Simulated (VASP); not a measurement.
Wanted: the native input for a VASP 6.6.1 run.

```
Task                   : single point
Functional             : PBE
Potentials or basis    : VASP PAW PBE potentials, release 64 (Cr_sv, O)
Cutoff                 : 520 eV
k mesh                 : 12 × 12 × 1
Occupations            : gaussian, width 0.01 eV
Spin                   : no spin polarisation
Dipole correction      : yes
Second run             : valence_matched
Further INCAR settings : ALGO = Normal; EDIFF = 1e-06; NBANDS = 20; NELMDL = -8
```

The structure of CrO2 lies in POSCAR:

```
CrO2
1.0
    2.5992216588      0.0000000000      0.0000000000
   -1.2996108294      2.2509919866      0.0000000000
    0.0000000000      0.0000000000     28.8147732808
Cr O
1 2
Direct
    0.3333333333      0.6666666667      0.3123397818
    0.6666666667      0.3333333333      0.3520775872
    0.6666666667      0.3333333333      0.2726019764
```

These files were run (other wordings do the same):

INCAR

```
  PREC = Accurate
  ENCUT = 520
  EDIFF = 1E-6
  ISMEAR = 0
  SIGMA = 0.01
  LREAL = False
  LASPH = True
  NELM = 120
  ALGO = Normal
  ISIF = 2
  LWAVE = False
  LCHARG = False
  LDIPOL = True
  IDIPOL = 3
  DIPOL = 0.5 0.5 0.312
  GGA = PE
  NBANDS = 20
  GGA_COMPAT = False
  NELMDL = -8
```

KPOINTS

```
Automatic mesh
0
Gamma
  12 12 1
```

Potentials or basis: VASP PAW PBE potentials, release 64 (Cr_sv, O).

Run with:

```bash
$ cat potpaw_PBE.64/Cr_sv/POTCAR potpaw_PBE.64/O/POTCAR > POTCAR
$ mpirun -np 1 vasp_std > vasp.out
```

It gave:

```json
{
  "Largest force": "0.530 eV/Å",
  "Band gap on the k mesh": "0.40 eV, indirect (least direct gap 1.67 eV)"
}
```

It took 68 s on 1 thread of Intel(R) Xeon(R) 6975P-C (Granite Rapids), on a shared host, peak memory 0.29 GiB.
